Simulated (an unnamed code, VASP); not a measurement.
## SnTe in VASP and in the unnamed code

```
CELL_PARAMETERS angstrom
0.00000 3.15085 3.15085
3.15085 0.00000 3.15085
3.15085 3.15085 0.00000
ATOMIC_POSITIONS crystal
Te 0.50000 0.50000 0.50000
Sn 0.00000 0.00000 0.00000
```

Alike in both runs: functional r2SCAN; k mesh 7 × 7 × 7; occupations fermi-dirac, width 0.05 eV; no spin polarisation.

```csv
,VASP,unnamed code
version,VASP 6.6.1,unnamed code
potentials or method,"VASP PAW PBE potentials, release 64 (Te, Sn_d)",unnamed-code PAW
plane-wave cutoff (eV),520,500
valence electrons in the cell,20,30
task,single point,band structure
```

|  | VASP | unnamed code | unnamed code less VASP |
| --- | --- | --- | --- |
| pressure (GPa) | 1.5 | 1.5 | 0.00 |

VASP's potentials were made for PBE, not for r2SCAN. With one functional, cell and mesh, what is left measures potentials, basis and numerics. VASP's potentials hold 20 valence electrons a cell and the unnamed code's 30, so a difference there can come from the potentials and not from the codes.

Spin-orbit coupling is off throughout.

Cost of the runs:

- unnamed code: 7.5 s of wall time on 2 threads of an Arm Neoverse V1, started by `dft run input.yaml --threads 2 --pin off --max-ram 5632MiB --backend cpu --events-out ev --progress --plain --runs-dir out`.

Each run was timed once on a shared host, so it is rough. A time includes anything else that the run computed. The unnamed code was a development build. These times show the scale of the cost.
